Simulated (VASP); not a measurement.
Crystal: BN.

```
B N
1.0
     2.49134    0.00000    0.00000
    -1.24567    2.15756    0.00000
     0.00000    0.00000    4.00106
B N
2 2
Direct
  0.00000 0.00000 0.00000
  0.00000 0.00000 0.50000
  0.33333 0.66667 0.25000
  0.66667 0.33333 0.75000
```

Base run:

* Program: VASP 6.6.1
* Functional: PBE
* Potentials or basis: VASP PAW PBE potentials, release 64 (B, N)
* Cutoff: 600 eV
* k mesh: 9 × 9 × 4
* Occupations: gaussian, width 0.01 eV
* Spin: no spin polarisation

Its results: band gap on the k mesh 1.61 eV, indirect (least direct gap 5.38 eV); pressure 4.3 GPa.

Question: After a change of settings the same cell gave: band gap on the k mesh 1.85 eV, indirect (least direct gap 5.88 eV); pressure 0.4 GPa. Which change was it?
A. functional from PBE to r2SCAN; cutoff from 600 eV to 660 eV
B. k mesh from 9 × 9 × 4 to 18 × 18 × 10
C. functional from PBE to LDA; potentials or basis from VASP PAW PBE potentials, release 64 (B, N) to VASP PAW LDA potentials, release 64 (B, N)
D. k mesh from 9 × 9 × 4 to 12 × 12 × 6

Answer: A.

r2SCAN gives the wider gap, since meta-GGAs in the generalised Kohn-Sham scheme recover part of the derivative discontinuity.

Caveats: the PAW data sets were made with another functional, which shifts forces and pressure a little (some runs).

Run times: 8 timed runs behind this (inputs of 4 atoms) took 5.9 s to 5.7 min of wall time each (median 17 s), on one MPI rank of Intel Xeon 6975P-C (Granite Rapids). Among them: LDA single point, 6.6 s; PBE single point (4 runs), 5.9 to 31 s each; r2SCAN single point (2 runs), 19 to 34 s each. Each time covers all that its run computed. The hosts were shared, so the times are rough.
